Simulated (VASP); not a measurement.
# Cu (Cmcm) in VASP: notebook

Runs on Cu. Level: PBE. Tasks: single point.

Everything below comes from runs of VASP 6.6.1. Logs are shortened: lines on timing, memory, paths and dates and some standing lists are left out, and cuts for length are marked.

### 1 The cell of the first run

Symmetry: Cmcm, No. 63, orthorhombic system. The conventional cell has a = 4.167 Å, b = 2.764 Å, c = 4.167 Å, α = 90.00°, β = 90.00°, γ = 90.00°. Cu (site symmetry m2m) has 14 Cu at 2.34 to 2.96 Å within 3.1 Å.

### 2 Single point, PBE (atoms displaced along a vibrational mode)

File INCAR:

```
SYSTEM = Cu
  PREC = Accurate
  ENCUT = 520
  EDIFF = 1E-6
  ISMEAR = 0
  SIGMA = 0.15
  LREAL = .FALSE.
  LASPH = .TRUE.
  NELM = 100
  ALGO = Fast
  ISIF = 2
  LWAVE = .FALSE.
  LCHARG = .FALSE.
  GGA = PE
  NBANDS = 18
```

File KPOINTS:

```
Automatic mesh
0
G
  20 20 12
  0 0 0
```

File POSCAR:

```
Cu
1.0
   -1.4732621048      1.4732621048      1.3819816208
    1.4732621048     -1.4732621048      1.3819816208
    2.9465242096      2.9465242096      0.0000000000
Cu
2
Direct
   -0.0582496893     -0.0582496893      0.0000000000
    0.5582496893      0.5582496893      0.5000000000
```

Potentials or basis: VASP PAW PBE potentials, release 64 (Cu).

The run is started by

```
$ cat potpaw_PBE.64/Cu/POTCAR > POTCAR
$ mpirun -np 1 vasp_std > vasp.out
```

OUTCAR:

```text
SYSTEM = Cu
   PREC = Accurate
   ENCUT = 520
   EDIFF = 1E-6
   ISMEAR = 0
   LREAL = .FALSE.
   LASPH = .TRUE.
   NELM = 100
   ISIF = 2
   GGA = PE

 ion  position               nearest neighbor table
   1  0.942  0.942  0.000-   2 2.34   2 2.34   2 2.69   2 2.69
   2  0.558  0.558  0.500-   1 2.34   1 2.34   1 2.69   1 2.69

  LATTYP: Found a base centered orthorhombic cell.
 ALAT       =     2.7639632416
 B/A-ratio  =     1.5076229801
 C/A-ratio  =     1.5076229801

  Lattice vectors:

 A1 = (  -1.4732621048,   1.4732621048,   1.3819816208)
 A2 = (   1.4732621048,  -1.4732621048,   1.3819816208)
 A3 = (   2.9465242096,   2.9465242096,   0.0000000000)

Analysis of symmetry for initial positions (statically):
=====================================================================
 Subroutine PRICEL returns:
 Original cell was already a primitive cell.

 Routine SETGRP: Setting up the symmetry group for a
 base centered orthorhombic supercell.

 Subroutine GETGRP returns: Found  8 space group operations
 (whereof  4 operations were pure point group operations)
 out of a pool of  8 trial point group operations.

The static configuration has the point symmetry C_2v.
 The point group associated with its full space group is D_2h.

Analysis of symmetry for dynamics (positions and initial velocities):
=====================================================================
 Subroutine PRICEL returns:
 Original cell was already a primitive cell.

 Routine SETGRP: Setting up the symmetry group for a
 base centered orthorhombic supercell.

 Subroutine GETGRP returns: Found  8 space group operations
 (whereof  4 operations were pure point group operations)
 out of a pool of  8 trial point group operations.

The dynamic configuration has the point symmetry C_2v.
 The point group associated with its full space group is D_2h.

 Subroutine INISYM returns: Found  8 space group operations
 (whereof  4 operations are pure point group operations),
 and found     1 'primitive' translations

----------------------------------------------------------------------------------------

                                     Primitive cell

  volume of cell :      23.9967

  direct lattice vectors                    reciprocal lattice vectors
    -1.473262105  1.473262105  1.381981621    -0.169691462  0.169691462  0.361799312
     1.473262105 -1.473262105  1.381981621     0.169691462 -0.169691462  0.361799312
     2.946524210  2.946524210  0.000000000     0.169691462  0.169691462  0.000000000

  length of vectors
     2.500175126  2.500175126  4.167014499     0.434153345  0.434153345  0.239979967

  position of ions in fractional coordinates (direct lattice)
     0.941750311  0.941750311  0.000000000
     0.558249689  0.558249689  0.500000000

  ion indices of the primitive-cell ions
   primitive index   ion index
                 1           1
                 2           2

----------------------------------------------------------------------------------------

 KPOINTS: Automatic mesh

Automatic generation of k-mesh.
 Grid dimensions read from file:
 generate k-points for:   20   20   12

 Generating k-lattice:

  Cartesian coordinates                     Fractional coordinates (reciprocal lattice)
    -0.008484573  0.008484573  0.018089966     0.050000000 -0.000000000  0.000000000
     0.008484573 -0.008484573  0.018089966    -0.000000000  0.050000000  0.000000000
     0.014140955  0.014140955  0.000000000     0.000000000  0.000000000  0.083333333

  Length of vectors
     0.021707667  0.021707667  0.019998331

  Shift w.r.t. Gamma in fractional coordinates (k-lattice)
     0.000000000  0.000000000  0.000000000

 Subroutine IBZKPT returns following result:
 ===========================================

 Found    777 irreducible k-points:

 Following reciprocal coordinates:
            Coordinates               Weight
  0.000000  0.000000  0.000000      1.000000
  0.050000 -0.000000  0.000000      4.000000
  0.100000  0.000000  0.000000      4.000000
  0.150000  0.000000  0.000000      4.000000
  0.200000  0.000000  0.000000      4.000000
  0.250000  0.000000  0.000000      4.000000
[... 16 lines left out ...]
 -0.400000  0.050000  0.000000      4.000000
 -0.350000  0.050000  0.000000      4.000000
 [... further k-points ...]
   k-points           NKPTS =    777   k-points in BZ     NKDIM =    777   number of bands    NBANDS=     18
   number of dos      NEDOS =    301   number of ions     NIONS =      2
   total plane-waves  NPLWV =  12800
   dimension x,y,z NGX =    20 NGY =   20 NGZ =   32
   dimension x,y,z NGXF=    40 NGYF=   40 NGZF=   64
   ions per type =               2
   NGX,Y,Z   is equivalent  to a cutoff of  13.30, 13.30, 12.77 a.u.
   NGXF,Y,Z  is equivalent  to a cutoff of  26.60, 26.60, 25.53 a.u.
 SYSTEM =  Cu
   PREC   = accura    normal or accurate (medium, high low for compatibility)
   ISTART =      0    job   : 0-new  1-cont  2-samecut
   ICHARG =      2    charge: 1-file 2-atom 10-const
   ISPIN  =      1    spin polarized calculation?
   LNONCOLLINEAR =      F non collinear calculations
   LSORBIT =      F    spin-orbit coupling
   LASPH  =      T    aspherical Exc in radial PAW
   ENCUT  =  520.0 eV  38.22 Ry    6.18 a.u.   4.65  4.65  7.75*2*pi/ulx,y,z
   NELM   =    100;   NELMIN=  2; NELMDL= -5     # of ELM steps
   EDIFF  = 0.1E-05   stopping-criterion for ELM
   LREAL  =      F    real-space projection
   EDIFFG = 0.1E-04   stopping-criterion for IOM
   NSW    =      0    number of steps for IOM
   IBRION =     -1    ionic relax: 0-MD 1-quasi-New 2-CG
   NFREE  =      0    steps in history (QN), initial steepest desc. (CG)
   ISIF   =      2    stress and relaxation
   ISYM   =      2    0-nonsym 1-usesym 2-fastsym
   POTIM  = 0.5000    time-step for ionic-motion
   TEBEG  =    0.0;   TEEND  =   0.0 temperature during run
   PSTRESS=    0.0 pullay stress
   NELECT =      22.0000    total number of electrons
   NUPDOWN=      -1.0000    fix difference up-down
   EMIN   =  10.00;   EMAX   =-10.00  energy-range for DOS
   EFERMI =   0.00;   METHOD = LEGACY
   ISMEAR =     0;   SIGMA  =   0.15  broadening in eV -4-tet -1-fermi 0-gaus
   EFERMI_NEDOS =   21; number of points for ismear=-14 and -15
   IALGO  =     68    algorithm
   IMIX   =      4    mixing-type and parameters
     AMIX     =   0.40;   BMIX     =  1.00
     AMIX_MAG =   1.60;   BMIX_MAG =  1.00
  volume/ion in A,a.u.               =      12.00        80.97
  Fermi-wavevector in a.u.,A,eV,Ry     =   1.590370  3.005364 34.412918  2.529278
  Thomas-Fermi vector in A             =   2.689076
   LORBIT       =      0    0 simple, 1 ext, 2 COOP (PROOUT), +10 PAW based schemes
   GGA     = PE    functional components
   LHFCALC =     F    Hartree Fock is set to
   AEXX    =    0.0000 exact exchange contribution
   IVDW    =     0    specifies the selected vdW correction
   LEPSILON=     F    determine dielectric tensor
   LRPA    =     F    only Hartree local field effects (RPA)
 non-spin polarized calculation
 RMM-DIIS sequential band-by-band and
 Gauss-broadening in eV      SIGMA  =   0.15
  energy-cutoff  :      520.00
  volume of cell :       24.00
 maximum number of plane-waves:       664
   NGX =  9   NGY =  9   NGZ = 15

 number of electron      22.0000007 magnetization

 Free energy of the ion-electron system (eV)
  ---------------------------------------------------
  ext. energy  EPLUGINS =         0.00000000
  ---------------------------------------------------
  free energy    TOTEN  =        -7.24104837 eV

  energy without entropy =       -7.23303866  energy(sigma->0) =       -7.23704351

 E-fermi :   7.3804     XC(G=0): -12.6251

 val. band max:        7.3698599346   @ k =   0.0500   0.0500   0.0000
 cond. band min:       7.3989464026   @ k =   0.2000   0.0500   0.2500
 fundamental gap:      0.0290864681
 Fermi energy:         7.3803978399

 k-point     1 :       0.0000    0.0000    0.0000
  band No.  band energies     occupation
      1      -1.8254      2.00000
      2       2.5037      2.00000
      3       3.9206      2.00000
      4       4.0269      2.00000
      5       4.3563      2.00000
      6       4.5395      2.00000
[... 10 lines left out ...]
     17      31.0362      0.00000
     18      31.7149      0.00000

 k-point     2 :       0.0500   -0.0000    0.0000
  band No.  band energies     occupation
      1      -1.7506      2.00000
      2       2.5478      2.00000
      3       3.9204      2.00000
      4       4.0389      2.00000
      5       4.3639      2.00000
      6       4.5317      2.00000
[... 10 lines left out ...]
     17      31.2749      0.00000
     18      31.7106      0.00000

 k-point     3 :       0.1000    0.0000    0.0000
  band No.  band energies     occupation
      1      -1.5280      2.00000
      2       2.6746      2.00000
      3       3.9166      2.00000
      4       4.0606      2.00000
      5       4.3994      2.00000
      6       4.5080      2.00000
[... 10 lines left out ...]
     17      30.4955      0.00000
     18      30.7492      0.00000

 k-point     4 :       0.1500    0.0000    0.0000
  band No.  band energies     occupation
      1      -1.1624      2.00000
      2       2.8676      2.00000
      3       3.9011      2.00000
      4       4.0609      2.00000
      5       4.4661      2.00000
      6       4.4926      2.00000
[... 10 lines left out ...]
     17      28.7600      0.00000
     18      30.2356      0.00000

 k-point     5 :       0.2000    0.0000    0.0000
  band No.  band energies     occupation
      1      -0.6636      2.00000
      2       3.0965      2.00000
      3       3.8708      2.00000
      4       4.0285      2.00000
      5       4.1898      2.00000
      6       4.4100      2.00000
[... 10 lines left out ...]
     17      27.0059      0.00000
     18      28.8274      0.00000

 k-point     6 :       0.2500    0.0000    0.0000
  band No.  band energies     occupation
      1      -0.0485      2.00000
      2       3.3081      2.00000
      3       3.8480      2.00000
      4       3.9252      2.00000
      5       3.9754      2.00000
      6       4.3352      2.00000
[... 10 lines left out ...]
     17      25.0849      0.00000
     18      27.6995      0.00000

 k-point     7 :       0.3000    0.0000    0.0000
  band No.  band energies     occupation
      1       0.6530      2.00000
      2       3.4172      2.00000
      3       3.7181      2.00000
      4       3.8776      2.00000
      5       3.9371      2.00000
      6       4.2490      2.00000
[... 10 lines left out ...]
     17      24.0648      0.00000
     18      26.7760      0.00000

 k-point     8 :       0.3500   -0.0000    0.0000
  band No.  band energies     occupation
      1       1.3869      2.00000
      2       3.4041      2.00000
      3       3.5662      2.00000
      4       3.8452      2.00000
      5       4.0521      2.00000
      6       4.1609      2.00000
[... 10 lines left out ...]
     17      23.7450      0.00000
     18      26.0374      0.00000
[... 229 lines left out ...]
     17      21.6991      0.00000
     18      26.8036      0.00000

 k-point    20 :       0.4500    0.0500    0.0000
  band No.  band energies     occupation
      1       2.6890      2.00000
      2       3.2684      2.00000
      3       3.4092      2.00000
      4       3.8293      2.00000
      5       4.0189      2.00000
      6       4.3230      2.00000
[... 10 lines left out ...]
     17      21.8037      0.00000
     18      26.4317      0.00000

 k-point    21 :       0.5000    0.0500    0.0000
  band No.  band energies     occupation
      1       2.7518      2.00000
      2       3.2862      2.00000
      3       3.3936      2.00000
      4       3.7713      2.00000
      5       3.9998      2.00000
      6       4.3080      2.00000
[... 10 lines left out ...]
     17      22.0652      0.00000
     18      26.2276      0.00000

 k-point    22 :      -0.4500    0.0500    0.0000
  band No.  band energies     occupation
      1       2.4510      2.00000
      2       3.3663      2.00000
      3       3.4127      2.00000
      4       3.7345      2.00000
      5       4.0202      2.00000
      6       4.2217      2.00000
[... 10 lines left out ...]
     17      22.4889      0.00000
     18      26.1808      0.00000

 k-point    23 :      -0.4000    0.0500    0.0000
  band No.  band energies     occupation
      1       1.8731      2.00000
      2       3.4553      2.00000
      3       3.4700      2.00000
      4       3.7544      2.00000
      5       4.0750      2.00000
      6       4.0852      2.00000
[... 10 lines left out ...]
     17      23.0775      0.00000
     18      26.2732      0.00000

 k-point    24 :      -0.3500    0.0500    0.0000
  band No.  band energies     occupation
      1       1.1589      2.00000
      2       3.5224      2.00000
      3       3.5717      2.00000
      4       3.8159      2.00000
      5       3.9302      2.00000
      6       4.1533      2.00000
[... 10 lines left out ...]
     17      23.8397      0.00000
     18      26.4808      0.00000

 [... further k-points ...]

------------------------ aborting loop because EDIFF is reached ----------------------------------------

  FORCE on cell =-STRESS in cart. coord.  units (eV):
  Direction    XX          YY          ZZ          XY          YZ          ZX
  --------------------------------------------------------------------------------------
  -------------------------------------------------------------------------------------
  Total        0.8338011      0.8338011      0.1740057      0.6489035      0.0000000     -0.0000000
  in kB       55.6699399     55.6699399     11.6177403     43.3249840      0.0000000     -0.0000000
  external PRESSURE =      40.9858734 kB  Pullay stress =       0.0000000 kB

 VOLUME and BASIS-vectors are now :
 -----------------------------------------------------------------------------
  energy-cutoff  :      520.00
  volume of cell :       24.00
      direct lattice vectors                 reciprocal lattice vectors
    -1.473262105  1.473262105  1.381981621    -0.169691462  0.169691462  0.361799312
     1.473262105 -1.473262105  1.381981621     0.169691462 -0.169691462  0.361799312
     2.946524210  2.946524210  0.000000000     0.169691462  0.169691462  0.000000000

 POSITION                                       TOTAL-FORCE (eV/Angst)
 -----------------------------------------------------------------------------------
      0.00000      0.00000      2.60296         0.000000      0.000000      0.892304
      1.47326      1.47326      1.54298        -0.000000     -0.000000     -0.892304
 -----------------------------------------------------------------------------------
    total drift:                               -0.000000     -0.000000      0.000000

  FREE ENERGIE OF THE ION-ELECTRON SYSTEM (eV)
  ---------------------------------------------------
  free  energy   TOTEN  =        -7.2410483688 eV

  energy  without entropy=       -7.2330386606  energy(sigma->0) =       -7.23704351
```

Wall time 4 min (1 thread of AMD EPYC 7R13 (Zen 3), shared host); peak memory 0.33 GiB.

Results:

```
Free energy            : -7.2410 eV
Pressure               : 4.1 GPa
Largest force          : 0.892 eV/Å
Band gap on the k mesh : zero (bands 11 and 12 overlap by 6.32 eV)
```

Forces in eV/Å, atoms in the order of the input:
```
Cu   0.000  0.000  0.892
Cu   0.000  0.000 -0.892
```

Caveat: the cell differs from its parent crystal (atoms displaced along a vibrational mode); the cell stands under pressure.

### 3 Single point, PBE (atoms displaced along a vibrational mode)

File INCAR:

```
SYSTEM = Cu
PREC = Accurate
ENCUT = 520
EDIFF = 1E-6
ISMEAR = 0
SIGMA = 0.15
LREAL = .False.
LASPH = .True.
NELM = 60
ALGO = Fast
ISIF = 2
LWAVE = .False.
LCHARG = .False.
GGA = PE
NBANDS = 18
```

File KPOINTS:

```
Automatic mesh
0
Gamma
  20 20 12
  0 0 0
```

File POSCAR:

```
Cu
1.0
   -1.4732621048      1.4732621048      1.3819816208
    1.4732621048     -1.4732621048      1.3819816208
    2.9465242096      2.9465242096      0.0000000000
Cu
2
Direct
    0.0352050611     -0.0352050611      0.0000000000
    0.4647949389      0.5352050611      0.5000000000
```

Potentials or basis: VASP PAW PBE potentials, release 64 (Cu).

The run is started by

```
$ cat potpaw_PBE.64/Cu/POTCAR > POTCAR
$ mpirun -np 1 vasp_std > vasp.out
```

Run time: 4 min. Hardware: 1 thread of AMD EPYC 7R13 (Zen 3), shared host; peak memory 0.33 GiB.

The run converged. Its results:

```
Free energy            : -7.3973 eV
Pressure               : 1.3 GPa
Largest force          : 0.046 eV/Å
Band gap on the k mesh : zero (bands 11 and 12 overlap by 6.16 eV)
```

Forces in eV/Å, atoms in the order of the input:
```
Cu  -0.033  0.033  0.000
Cu   0.033 -0.033  0.000
```

Stress tensor (GPa, compression positive):
```
 1.76 -0.95  0.00
-0.95  1.76  0.00
 0.00  0.00  0.38
```

Levels at points of the mesh, in eV from the Fermi level:
```tsv
k point	band 7	band 8	band 9	band 10	band 11	band 12	band 13	band 14	band 15	band 16
(0.00, 0.00, 0.00)	-2.34	-2.25	-2.07	-1.93	-1.46	-0.85	3.82	18.69	18.82	22.06
(0.50, 0.00, 0.00)	-2.56	-1.81	-1.78	-1.70	0.18	0.74	8.12	8.44	9.41	9.60
(0.50, 0.50, 0.00)	-1.91	-1.56	-1.51	-1.41	-0.37	3.50	7.69	7.80	9.78	12.62
(0.00, 0.00, 0.50)	-2.49	-2.49	-2.16	-2.16	-1.90	-1.90	12.58	12.58	20.90	20.90
(0.50, 0.00, 0.50)	-1.86	-1.86	-1.44	-1.44	-0.25	-0.25	4.46	4.46	16.89	16.89
(0.50, 0.50, 0.50)	-2.29	-2.29	-1.46	-1.46	2.42	2.42	5.09	5.09	12.90	12.90
```

Caveat: the cell differs from its parent crystal (atoms displaced along a vibrational mode).

[end of part 1 of 2]

The gap in the log of VASP goes by the Fermi energy; the results here count the filled bands.